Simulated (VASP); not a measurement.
# AlN (P6_3mc) in VASP: elastic constants with PBE

Aim: the elastic constants of AlN with PBE.

Everything below comes from runs of VASP 6.6.1. Logs are shortened: lines on timing, memory, paths and dates and some standing lists are left out, and cuts for length are marked.

**1. The cell of the first run**

It takes space group P6_3mc (No. 186, hexagonal). The conventional cell has a = 3.130 Å, b = 3.130 Å, c = 5.018 Å, α = 90.00°, β = 90.00°, γ = 120.00°. Within 2.5 Å of Al (site symmetry 3m) lie 4 N at 1.90 to 1.91 Å. Within 2.5 Å of N (site symmetry 3m) lie 4 Al at 1.90 to 1.91 Å.

**2. Elastic constants, PBE**

File INCAR:

```
ALGO = Normal
EDIFF = 1E-8
ENCUT = 600
GGA = PE
IBRION = 6
ISIF = 3
ISMEAR = 0
LASPH = T
LCHARG = F
LREAL = F
LWAVE = F
NBANDS = 16
NELM = 100
NFREE = 2
NSW = 1
POTIM = 0.015
PREC = Accurate
SIGMA = 0.01
```

File KPOINTS:

```
k-points
0
Gamma
  9 9 6
```

File POSCAR:

```
AlN
1.0
    3.1302368248      0.0000000000      0.0000000000
   -1.5651184124      2.7108646101      0.0000000000
    0.0000000000      0.0000000000      5.0179710781
Al N
2 2
Direct
    0.3333333333      0.6666666667     -0.0007718297
    0.6666666667      0.3333333333      0.4992281703
    0.3333333333      0.6666666667      0.3807718297
    0.6666666667      0.3333333333      0.8807718297
```

Potentials or basis: VASP PAW PBE potentials, release 64 (Al, N).

Run with:

```console
cat potpaw_PBE.64/Al/POTCAR potpaw_PBE.64/N/POTCAR > POTCAR
mpirun -np 1 vasp_std > vasp.out
```

OUTCAR:

```text
EDIFF = 1E-8
   ENCUT = 600
   GGA = PE
   IBRION = 6
   ISIF = 3
   ISMEAR = 0
   LASPH = T
   LREAL = F
   NELM = 100
   NFREE = 2
   NSW = 1
   POTIM = 0.015
   PREC = Accurate

 ion  position               nearest neighbor table
   1  0.333  0.667  0.999-   4 1.90   4 1.90   4 1.90   3 1.91   2 3.09   2 3.09   2 3.09   2 3.09
                             2 3.09   2 3.09
   2  0.667  0.333  0.499-   3 1.90   3 1.90   3 1.90   4 1.91   1 3.09   1 3.09   1 3.09   1 3.09
                             1 3.09   1 3.09
   3  0.333  0.667  0.381-   2 1.90   2 1.90   2 1.90   1 1.91
   4  0.667  0.333  0.881-   1 1.90   1 1.90   1 1.90   2 1.91

  LATTYP: Found a hexagonal cell.
 ALAT       =     3.1302368248
 C/A-ratio  =     1.6030643555

  Lattice vectors:

 A1 = (   3.1302368248,   0.0000000000,   0.0000000000)
 A2 = (  -1.5651184124,   2.7108646101,   0.0000000000)
 A3 = (   0.0000000000,   0.0000000000,   5.0179710781)

Analysis of symmetry for initial positions (statically):
=====================================================================
 Subroutine PRICEL returns:
 Original cell was already a primitive cell.

 Routine SETGRP: Setting up the symmetry group for a
 hexagonal supercell.

 Subroutine GETGRP returns: Found 12 space group operations
 (whereof  6 operations were pure point group operations)
 out of a pool of 24 trial point group operations.

The static configuration has the point symmetry C_3v.
 The point group associated with its full space group is C_6v.

Analysis of symmetry for dynamics (positions and initial velocities):
=====================================================================
 Subroutine PRICEL returns:
 Original cell was already a primitive cell.

 Routine SETGRP: Setting up the symmetry group for a
 hexagonal supercell.

 Subroutine GETGRP returns: Found 12 space group operations
 (whereof  6 operations were pure point group operations)
 out of a pool of 24 trial point group operations.

The dynamic configuration has the point symmetry C_3v.
 The point group associated with its full space group is C_6v.

 Subroutine INISYM returns: Found 12 space group operations
 (whereof  6 operations are pure point group operations),
 and found     1 'primitive' translations

----------------------------------------------------------------------------------------

                                     Primitive cell

  volume of cell :      42.5807

  direct lattice vectors                    reciprocal lattice vectors
     3.130236825  0.000000000  0.000000000     0.319464646  0.184443000  0.000000000
    -1.565118412  2.710864610  0.000000000     0.000000000  0.368885999  0.000000000
     0.000000000  0.000000000  5.017971078     0.000000000  0.000000000  0.199283731

  length of vectors
     3.130236825  3.130236825  5.017971078     0.368885999  0.368885999  0.199283731

  position of ions in fractional coordinates (direct lattice)
     0.333333333  0.666666667  0.999228170
     0.666666667  0.333333333  0.499228170
     0.333333333  0.666666667  0.380771830
     0.666666667  0.333333333  0.880771830

  ion indices of the primitive-cell ions
   primitive index   ion index
                 1           1
                 2           2
                 3           3
                 4           4

----------------------------------------------------------------------------------------

 KPOINTS: k-points

Automatic generation of k-mesh.
 Grid dimensions read from file:
 generate k-points for:    9    9    6

 Generating k-lattice:

  Cartesian coordinates                     Fractional coordinates (reciprocal lattice)
     0.035496072  0.020493667  0.000000000     0.111111111  0.000000000  0.000000000
     0.000000000  0.040987333  0.000000000     0.000000000  0.111111111  0.000000000
     0.000000000  0.000000000  0.033213955     0.000000000  0.000000000  0.166666667

  Length of vectors
     0.040987333  0.040987333  0.033213955

  Shift w.r.t. Gamma in fractional coordinates (k-lattice)
     0.000000000  0.000000000  0.000000000

[... 62 lines left out ...]
   NUPDOWN=      -1.0000    fix difference up-down
   EMIN   =  10.00;   EMAX   =-10.00  energy-range for DOS
   EFERMI =   0.00;   METHOD = LEGACY
   ISMEAR =     0;   SIGMA  =   0.01  broadening in eV -4-tet -1-fermi 0-gaus
   EFERMI_NEDOS =   21; number of points for ismear=-14 and -15
   IALGO  =     38    algorithm
   IMIX   =      4    mixing-type and parameters
     AMIX     =   0.40;   BMIX     =  1.00
     AMIX_MAG =   1.60;   BMIX_MAG =  1.00
  volume/ion in A,a.u.               =      10.65        71.84
  Fermi-wavevector in a.u.,A,eV,Ry     =   1.181346  2.232420 18.987995  1.395578
  Thomas-Fermi vector in A             =   2.317621
   LORBIT       =      0    0 simple, 1 ext, 2 COOP (PROOUT), +10 PAW based schemes
   GGA     = PE    functional components
   LHFCALC =     F    Hartree Fock is set to
   AEXX    =    0.0000 exact exchange contribution
   IVDW    =     0    specifies the selected vdW correction
   LEPSILON=     F    determine dielectric tensor
   LRPA    =     F    only Hartree local field effects (RPA)
 finite differences with symmetry
 non-spin polarized calculation
 Gauss-broadening in eV      SIGMA  =   0.01
  energy-cutoff  :      600.00
  volume of cell :       42.58
 maximum number of plane-waves:      1448
 NGX is ok and might be reduce to    28

--------------------------------------- Ionic step        1  -------------------------------------------

 number of electron      15.9999999 magnetization

 Free energy of the ion-electron system (eV)
  ---------------------------------------------------
  ext. energy  EPLUGINS =         0.00000000
  ---------------------------------------------------
  free energy    TOTEN  =       -29.78354502 eV

  energy without entropy =      -29.78354502  energy(sigma->0) =      -29.78354502

------------------------ aborting loop because EDIFF is reached ----------------------------------------

  FORCE on cell =-STRESS in cart. coord.  units (eV):
  Direction    XX          YY          ZZ          XY          YZ          ZX
  --------------------------------------------------------------------------------------
  -------------------------------------------------------------------------------------
  Total       -0.1099424     -0.1099424     -0.0938368      0.0000000     -0.0000000     -0.0000000
  in kB       -4.1367813     -4.1367813     -3.5307806      0.0000000     -0.0000000     -0.0000000
  external PRESSURE =      -3.9347811 kB  Pullay stress =       0.0000000 kB
[... 95 lines left out ...]
  FREE ENERGIE OF THE ION-ELECTRON SYSTEM (eV)
  ---------------------------------------------------
  free  energy   TOTEN  =       -29.7717043533 eV

  energy  without entropy=      -29.7717043533  energy(sigma->0) =      -29.77170435

[... ionic steps 4 to 18 ...]

--------------------------------------- Ionic step       19  -------------------------------------------

 number of electron      15.9999999 magnetization

------------------------ aborting loop because EDIFF is reached ----------------------------------------
[... 71 lines left out ...]
--------------------------------------- Ionic step       21  -------------------------------------------

 number of electron      16.0000000 magnetization

 Free energy of the ion-electron system (eV)
  ---------------------------------------------------
  ext. energy  EPLUGINS =         0.00000000
  ---------------------------------------------------
  free energy    TOTEN  =       -29.78139971 eV

  energy without entropy =      -29.78139971  energy(sigma->0) =      -29.78139971

 E-fermi :   6.0263     XC(G=0): -10.8272

 val. band max:        5.9404091842   @ k =   0.0000   0.0000   0.0000
 cond. band min:      10.0052664668   @ k =   0.0000   0.0000   0.0000
 fundamental gap:      4.0648572827
 Fermi energy:         6.0262501318

 k-point     1 :       0.0000    0.0000    0.0000
  band No.  band energies     occupation
      1      -9.1039      2.00000
      2      -7.0197      2.00000
      3       0.0494      2.00000
      4       5.1289      2.00000
      5       5.1289      2.00000
      6       5.7723      2.00000
[... 433 lines left out ...]
      3       1.3559      2.00000
      4       1.8288      2.00000
      5       1.8393      2.00000
      6       3.3317      2.00000
[... 8 lines left out ...]
     15      18.9374      0.00000
     16      20.7937      0.00000

 [... further k-points ...]
[... 5 lines left out ...]
  --------------------------------------------------------------------------------------
  -------------------------------------------------------------------------------------
  Total       -0.1842337     -0.1842337      0.0821313      0.0000000      0.0000000      0.0000000
  in kB       -6.9321276     -6.9321276      3.0903374      0.0000000      0.0000000      0.0000000
  external PRESSURE =      -3.5913059 kB  Pullay stress =       0.0000000 kB
[... 19 lines left out ...]
  FREE ENERGIE OF THE ION-ELECTRON SYSTEM (eV)
  ---------------------------------------------------
  free  energy   TOTEN  =       -29.7813997119 eV

  energy  without entropy=      -29.7813997119  energy(sigma->0) =      -29.78139971

 INTERNAL STRAIN TENSORS FROM STRAINED CELLS
 ============================================

 INTERNAL STRAIN TENSOR FOR ION    1 for displacements in x,y,z  (eV/Angst):
          X           Y           Z          XY          YZ          ZX
  --------------------------------------------------------------------------------
  x    -0.00000     0.00000     0.00000    -8.14794    -0.00000    -4.86754
  y    -8.17280     8.19838    -0.00000     0.00002    -4.86307    -0.00000
  z    -5.04111    -5.05074    11.20841    -0.00040    -0.00473    -0.00018

 INTERNAL STRAIN TENSORS FROM DISPLACED ATOMS
 ============================================

 INTERNAL STRAIN TENSOR FOR ION    1 for displacements in x,y,z  (eV/Angst):
          X           Y           Z          XY          YZ          ZX
  --------------------------------------------------------------------------------
  x     0.00000     0.00000     0.00000    -8.14301    -0.00000    -4.86214
  y    -8.14301     8.14301     0.00000     0.00000    -4.86214     0.00000
  z    -5.02605    -5.02605    11.14638     0.00000     0.00000     0.00000

 INTERNAL STRAIN TENSOR FOR ION    4 for displacements in x,y,z  (eV/Angst):
          X           Y           Z          XY          YZ          ZX
  --------------------------------------------------------------------------------
  x     0.00000     0.00000     0.00000     9.78557    -0.00000     4.86251
  y     9.78557    -9.78557     0.00000    -0.00000     4.86251    -0.00000
  z     5.03386     5.03386   -11.15613     0.00000     0.00000     0.00000

 Eigenvectors and eigenvalues of the dynamical matrix
 ----------------------------------------------------

   1 f  =   21.167258 THz   132.997807 2PiTHz  706.063741 cm-1    87.540708 meV
             X         Y         Z           dx          dy          dz
     -0.000000  1.807243  5.014098    -0.000000    0.000000   -0.009239
      1.565118  0.903622  2.505113    -0.000000    0.000000    0.009239
     -0.000000  1.807243  1.910702     0.000000   -0.000000   -0.707046
      1.565118  0.903622  4.419688     0.000000   -0.000000    0.707046
[... 71 lines left out ...]
  12 f/i=    0.000835 THz     0.005249 2PiTHz    0.027867 cm-1     0.003455 meV
             X         Y         Z           dx          dy          dz
     -0.000000  1.807243  5.014098     0.492390    0.294540   -0.000000
      1.565118  0.903622  2.505113     0.492390    0.294540   -0.000000
     -0.000000  1.807243  1.910702     0.354667    0.212156   -0.000000
      1.565118  0.903622  4.419688     0.354667    0.212156   -0.000000

--------------------------------------------------------------------------------------------------------

 ELASTIC MODULI CONTR FROM IONIC RELAXATION (kBar)
 Direction    XX          YY          ZZ          XY          YZ          ZX
 --------------------------------------------------------------------------------
 XX        -630.1764    312.6877    351.9312      0.0000     -0.0000      0.0000
 YY         312.6877   -630.1764    351.9312      0.0000      0.0000     -0.0000
 ZZ         351.9312    351.9312   -780.2204     -0.0000     -0.0000     -0.0000
 XY           0.0000      0.0000     -0.0000   -471.4320      0.0000     -0.0000
 YZ          -0.0000      0.0000     -0.0000      0.0000   -124.5745     -0.0000
 ZX           0.0000     -0.0000     -0.0000      0.0000     -0.0000   -124.5745
 --------------------------------------------------------------------------------

 TOTAL ELASTIC MODULI (kBar)
 Direction    XX          YY          ZZ          XY          YZ          ZX
 --------------------------------------------------------------------------------
 XX        3734.7435   1270.2727    966.5676      0.0000     -0.0000      0.0000
 YY        1270.2727   3734.7435    966.5676      0.0000      0.0000     -0.0000
 ZZ         966.5676    966.5676   3536.5323     -0.0000     -0.0000     -0.0000
 XY           0.0000      0.0000     -0.0000   1232.2354      0.0000     -0.0000
 YZ          -0.0000      0.0000     -0.0000      0.0000   1117.4598     -0.0000
 ZX           0.0000     -0.0000     -0.0000      0.0000     -0.0000   1117.4598
 --------------------------------------------------------------------------------
```

Wall time 16 min (1 thread of Oxide Virtual Turin-like, shared host); peak memory 0.39 GiB.

Results:

* Voigt bulk modulus: 193 GPa
* Highest phonon frequency at Γ, LO-TO splitting left out: 706 cm⁻¹

Phonon frequencies in cm⁻¹ (negative: imaginary):
```csv
q point,frequencies
"(0.000, 0.000, 0.000)",0 0 0 237 237 535 595 637 637 649 649 706
```

Elastic tensor in Voigt notation (GPa, in the Cartesian axes of the cell as first typed):
```
373 127  97   0   0   0
127 373  97   0   0   0
 97  97 354   0   0   0
  0   0   0 112   0   0
  0   0   0   0 112   0
  0   0   0   0   0 123
```

Clamped-ion elastic tensor (GPa):
```
436  96  61   0   0   0
 96 436  61   0   0   0
 61  61 432   0   0   0
  0   0   0 124   0   0
  0   0   0   0 124   0
  0   0   0   0   0 170
```
